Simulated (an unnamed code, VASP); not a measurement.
# Two plane-wave programs on Al3Cu

INCAR

```
SYSTEM = Al3Cu
PREC     = Accurate       ! precision mode
ENCUT    = 520            ! plane-wave cutoff, eV
EDIFF    = 1E-6           ! SCF threshold, eV
ISMEAR   = 0              ! smearing method
SIGMA    = 0.15           ! smearing width, eV
LREAL    = .FALSE.        ! projectors in reciprocal space
LASPH    = .TRUE.         ! aspherical terms in the spheres
NELM     = 100            ! most SCF steps
ALGO     = Fast           ! electronic algorithm
ISIF     = 2              ! what is computed and relaxed
LWAVE    = .FALSE.        ! write WAVECAR
LCHARG   = .TRUE.         ! write CHGCAR
GGA      = CA             ! functional
LELF     = .TRUE.         ! ELF
LVHAR    = .TRUE.       
NBANDS   = 18             ! bands
```

KPOINTS

```
Automatic mesh
0
G
  12 12 12
  0 0 0
```

POSCAR

```
Al3Cu
1.0
    4.0218138047      0.0000000000      0.0000000000
    0.0000000000      4.0218138047      0.0000000000
    0.0000000000      0.0000000000      3.3525839876
Al Cu
3 1
Direct
    0.0000000000      0.5000000000      0.5000000000
    0.5000000000      0.0000000000      0.5000000000
    0.5000000000      0.5000000000      0.0000000000
    0.0000000000      0.0000000000      0.0000000000
```

Input for the unnamed code:

```yaml
crystal:
  lattice:
    - [4.0218138047, 0.0, 0.0]
    - [0.0, 4.0218138047, 0.0]
    - [0.0, 0.0, 3.3525839876]
  atoms:
    - { symbol: Al, position: [0.0, 0.5, 0.5] }
    - { symbol: Al, position: [0.5, 0.0, 0.5] }
    - { symbol: Al, position: [0.5, 0.5, 0.0] }
    - { symbol: Cu, position: [0.0, 0.0, 0.0] }
basis:
  ecutwfc: 520.0
kpoints:
  mp_grid: { grid: [12, 12, 12] }
hamiltonian:
  xc: lda
  pseudopotentials: { kind: paw, paw: { folder: soft_1 } }
scf:
  occupations: { method: gaussian, width: 0.15 }
output:
  forces: true
  stress: true
  eigenvalues: true
  write_density: true
  write_potential: true
  elf: true
  volumetric_format: npy
```

Alike in both runs: task single point; functional LDA; k mesh 12 × 12 × 12; occupations gaussian, width 0.15 eV; no spin polarisation.

|  | VASP | unnamed code |
| --- | --- | --- |
| version | VASP 6.6.1 | unnamed code |
| potentials or method | VASP PAW LDA potentials, release 64 (Al, Cu), cutoff 520 eV | scalar-relativistic, plane waves, PAW |
| valence electrons in the cell | 20 | 28 |

|  | VASP | unnamed code | unnamed code less VASP |
| --- | --- | --- | --- |
| gap on the k mesh at the Fermi level (eV) | none | none | - |
| pressure (GPa) | 7.4 | 7.0 | -0.45 |
| traceless stress, the component that is largest in VASP (GPa) | 5.51 | 5.55 | +0.047 |

LDA's correlation is that of Perdew and Zunger in VASP and of Perdew and Wang (1992) in the unnamed code. A gap of «none» marks a metal or a gap that the smearing closes. VASP's potentials hold 20 valence electrons a cell and the unnamed code's 28, so a difference there can come from the potentials and not from the codes.

Time and hardware:

|  | unnamed code | VASP |
| --- | --- | --- |
| wall time | 20 s | not given |
| run on | 2 threads | 1 core |
| processor | Arm Neoverse N1 | Intel Xeon 6975P-C (Granite Rapids) |
| launch command | `dft run input.yaml --threads 2 --pin off --max-ram 4096MiB --backend cpu --events-out ev --progress --plain --runs-dir out` | `mpirun -np 1 vasp_std > vasp.out` |

Each time is that of a single run on a host shared with other jobs, which can slow it. A run may also have computed things that aren't shown. The unnamed code was a development build.
